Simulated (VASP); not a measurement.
A run of VASP 6.6.1 is set up as follows.

File INCAR:

```
SYSTEM = ZnSnO3
GGA = PE
ISMEAR = 0
SIGMA = 0.03
LWAVE = .FALSE.
LCHARG = .FALSE.
ISIF = 2
ISYM = 0
PREC = Accurate
LASPH = .TRUE.
LREAL = .FALSE.
ALGO = Normal
EDIFF = 1E-7
NELM = 120
GGA_COMPAT = .FALSE.
ENCUT = 640
EFERMI = MIDGAP
NSIM = 4
```

Contents of KPOINTS:

```
k-points
0
Gamma
  1 1 1
```

The input POSCAR:

```
ZnSnO3
1.0
    2.6754450381      1.5446689129      4.7414820938
   -2.6754450381      1.5446689129      4.7414820938
    0.0000000000     -9.2680134777     14.2244462814
Sn Zn O
6 6 18
Direct
    0.4960590000      0.5105370000      0.1659250000
    0.5035050000      0.4937650000      0.5000320000
    0.5004100000      0.4975730000      0.8357170000
    0.0119270000     -0.0060940000      0.0018080000
    0.0012980000      0.0014920000      0.3338430000
   -0.0005930000      0.0027220000      0.6642360000
    0.7792250000      0.7891460000      0.2600460000
    0.7835530000      0.7740230000      0.5967920000
    0.7770990000      0.7857870000      0.9278910000
    0.2808850000      0.2891760000      0.0945210000
    0.2827230000      0.2856890000      0.4289810000
    0.2762470000      0.2883610000      0.7627770000
    0.3952720000      0.1080410000      0.2397500000
    0.3968060000      0.1082080000      0.5702340000
    0.3924310000      0.1215410000      0.9040530000
    0.7076580000      0.4040030000      0.0336840000
    0.7072020000      0.3889880000      0.3711370000
    0.7209580000      0.3968370000      0.6999800000
    0.1116760000      0.7119100000      0.1313860000
    0.1136580000      0.7010150000      0.4632560000
    0.1127560000      0.7156080000      0.7961120000
    0.2120030000      0.6018210000      0.3009160000
    0.2141800000      0.6047120000      0.6321940000
    0.2200640000      0.6074260000      0.9672220000
    0.6094740000      0.8990660000      0.0706580000
    0.6005230000      0.8960530000      0.4040850000
    0.6071410000      0.8933620000      0.7378230000
    0.9009280000      0.2020610000      0.2031970000
    0.8826050000      0.2114930000      0.5350500000
    0.9022010000      0.2127120000      0.8691100000
```

Potentials or basis: VASP PAW PBE potentials, release 64 (Sn_d, Zn, O).

Run with:

```sh
$ cat potpaw_PBE.64/Sn_d/POTCAR potpaw_PBE.64/Zn/POTCAR potpaw_PBE.64/O/POTCAR > POTCAR
$ mpirun -np 8 vasp_std > vasp.out
```

**Question.** What does it give for the largest force?

**Answer.** 1.454 eV/Å.

**Question.** Predict the pressure.

**Answer.** 0.0 GPa.

Stress tensor (GPa, compression positive):
```
-3.44 -0.64  0.68
-0.64  3.34  0.53
 0.68  0.53  0.06
```

Caveat: the k points lie up to 1.33 Å⁻¹ apart; the cell differs from its parent crystal (atoms moved at random); spin-orbit coupling is left out, which moves the levels of the heavy elements; forces of over 1 eV/Å act on the atoms, so gaps and moduli don't describe the material at rest.

The PBE single point behind this (30 atoms in its input) took 34 s (wall time) on 8 MPI ranks of Intel Xeon Platinum 8488C (Sapphire Rapids). The host was shared, so the time is rough.
